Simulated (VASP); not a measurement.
Mg7CdO8:

```xyz
64
Lattice="8.5431 0.0000 0.0000 0.0000 8.5431 0.0000 0.0000 0.0000 8.5431" Properties=species:S:1:pos:R:3 pbc="T T T"
O     2.1515    0.0133    8.5275
O     2.1435    8.4954    4.2977
O     2.1057    4.2895    0.0171
O     2.1421    4.2514    4.2430
O     6.4009    8.5425    8.5401
O     6.3863    0.0224    4.2802
O     6.4120    4.2614    0.0014
O     6.3945    4.3040    4.2791
O     8.5428    2.1546    0.0005
O     8.5362    2.1131    4.2489
O     0.0021    6.4214    0.0087
O     8.5230    6.3893    4.2582
O     4.2803    2.1622    0.0199
O     4.2953    2.1110    4.2907
O     4.2629    6.3862    8.5266
O     4.2815    6.3916    4.2943
O     8.5335    8.5416    2.1308
O     8.5402    8.5369    6.4324
O     0.0117    4.2541    2.1106
O     0.0145    4.2757    6.3947
O     4.2697    8.5420    2.1468
O     4.2876    0.0188    6.4291
O     4.2750    4.2706    2.1049
O     4.3008    4.2589    6.4085
O     2.1673    2.1301    2.1033
O     2.1253    2.1413    6.4082
O     2.1483    6.4375    2.1307
O     2.1107    6.4054    6.4084
O     6.4025    2.1531    2.1057
O     6.4030    2.1385    6.3881
O     6.4373    6.4108    2.0899
O     6.4350    6.3968    6.4548
Mg    0.0281    0.0192    0.0102
Mg    8.5221    8.5340    4.2769
Mg    8.5414    4.2662    0.0400
Mg    0.0205    4.2389    4.2819
Mg    4.2815    0.0200    8.5233
Mg    4.2905    0.0341    4.2820
Mg    4.2581    4.2554    0.0076
Mg    4.2590    4.2947    4.2555
Mg    2.1216    2.1470    8.5116
Mg    2.1658    2.1388    4.2530
Mg    2.1596    6.4248    0.0417
Mg    2.1507    6.3838    4.2403
Mg    6.3973    2.1221    4.2549
Mg    6.3684    6.4099    8.5267
Mg    6.4170    6.4478    4.2895
Mg    2.1450    0.0060    2.1433
Mg    2.1337    8.5327    6.4159
Mg    2.1179    4.2514    2.1618
Mg    2.1565    4.2869    6.4312
Mg    6.4037    0.0208    2.1229
Mg    6.3959    0.0168    6.3745
Mg    0.0334    2.1346    2.1287
Mg    0.0289    2.1491    6.4030
Mg    8.5346    6.4234    2.1377
Mg    8.5236    6.4020    6.3856
Mg    4.2682    2.0940    2.1446
Mg    4.2630    2.1419    6.4095
Mg    4.2681    6.3851    6.3779
Cd    6.3830    2.1244    0.0021
Cd    6.4315    4.2598    2.1587
Cd    6.3997    4.2592    6.4080
Cd    4.2679    6.4159    2.1219
```

```yaml
Program: VASP 6.6.1
Task: relaxation of volume and atoms at fixed shape
Functional: PBEsol
Potentials_or_basis: VASP PAW PBE potentials, release 64 (O, Mg, Cd)
Cutoff: 600 eV
k_mesh: 1 × 1 × 1, shifted
Occupations: fermi-dirac, width 0.05 eV
Spin: no spin polarisation
```

At the start: pressure 4.9 GPa; volume 9.74 Å³/atom.

Q: Where does the relaxation end?

A: Over 12 steps the energy falls by 51.5 meV/atom and the volume is 9.89 Å³/atom (+1.5 %); space group P1 (No. 1, to 0.1 Å) before and after.

Step by step:
```csv
step,energy change (eV),largest force (eV/Å),pressure (GPa),volume (Å³)
1,0.0000,3.9555,4.87,623.51
2,-2.6921,0.7797,-4.09,650.63
3,-2.7597,0.6901,-3.10,646.70
4,-3.1805,0.3829,0.15,631.95
5,-3.1949,0.3159,0.97,628.68
6,-3.2690,0.1600,0.24,631.72
7,-3.2740,0.1577,-0.01,632.75
8,-3.2898,0.0832,-0.14,633.25
9,-3.2926,0.0916,-0.21,633.57
10,-3.2964,0.0412,0.13,632.25
11,-3.2964,0.0418,0.12,632.25
12,-3.2976,0.0273,-0.01,632.75
```

Final structure:
```
O Mg Cd
1.0
     8.58508    0.00000    0.00000
     0.00000    8.58508    0.00000
     0.00000    0.00000    8.58508
O Mg Cd
32 28 4
Direct
  0.25047 0.99816 0.00007
  0.25066 0.99898 0.49957
  0.25026 0.50246 0.00022
  0.25048 0.50097 0.49968
  0.74943 0.98791 0.00012
  0.74985 0.99780 0.49963
  0.74891 0.51841 0.00055
  0.74920 0.50226 0.49975
  0.01298 0.25134 0.99908
  0.00190 0.25062 0.50041
  0.00187 0.74991 0.99789
  0.00057 0.74935 0.50191
  0.48720 0.25107 0.99713
  0.49870 0.25032 0.50155
  0.49824 0.74953 0.98614
  0.50061 0.74885 0.51341
  0.00273 0.00239 0.24936
  0.00257 0.00088 0.75020
  0.01445 0.49765 0.24951
  0.01480 0.49883 0.75031
  0.49835 0.01301 0.24909
  0.49790 0.00178 0.75003
  0.48419 0.48449 0.24914
  0.48514 0.49704 0.75025
  0.24857 0.24730 0.25168
  0.24955 0.24736 0.74783
  0.23762 0.75232 0.25066
  0.24857 0.75226 0.74918
  0.75253 0.23479 0.26402
  0.75105 0.23407 0.73559
  0.76572 0.76597 0.25218
  0.75272 0.76468 0.74829
  0.00313 0.99809 0.99966
  0.00097 0.99995 0.49998
  0.00838 0.50260 0.99984
  0.00553 0.50006 0.49991
  0.49724 0.00004 0.99748
  0.49969 0.00179 0.50216
  0.49189 0.50037 0.99717
  0.49498 0.49774 0.50268
  0.25000 0.24927 0.99967
  0.25002 0.24920 0.49995
  0.24810 0.75085 0.99765
  0.24795 0.75059 0.50200
  0.75044 0.24467 0.49987
  0.75303 0.75490 0.99688
  0.75294 0.75449 0.50252
  0.24850 0.00156 0.25012
  0.24994 0.99982 0.74952
  0.24855 0.49781 0.25028
  0.24986 0.50016 0.74945
  0.75258 0.00026 0.25184
  0.75038 0.99860 0.74777
  0.00495 0.24771 0.25240
  0.00538 0.24749 0.74724
  0.00240 0.75278 0.25015
  0.00261 0.75258 0.74958
  0.49494 0.24793 0.25250
  0.49472 0.24758 0.74745
  0.49744 0.75262 0.74972
  0.75017 0.24877 0.99979
  0.75107 0.49961 0.25048
  0.75012 0.50017 0.74949
  0.50041 0.75026 0.24987
```

Caveat: the k points lie up to 0.73 Å⁻¹ apart in the final cell; the PAW data sets were made with another functional, which shifts forces and pressure a little.

The PBEsol cell relaxation behind this (64 atoms in its input) took 65 min of wall time on one MPI rank of Intel Xeon 8259CL. The command was `mpirun -np 1 vasp_std > vasp.out`. The host was shared, so the time is rough.
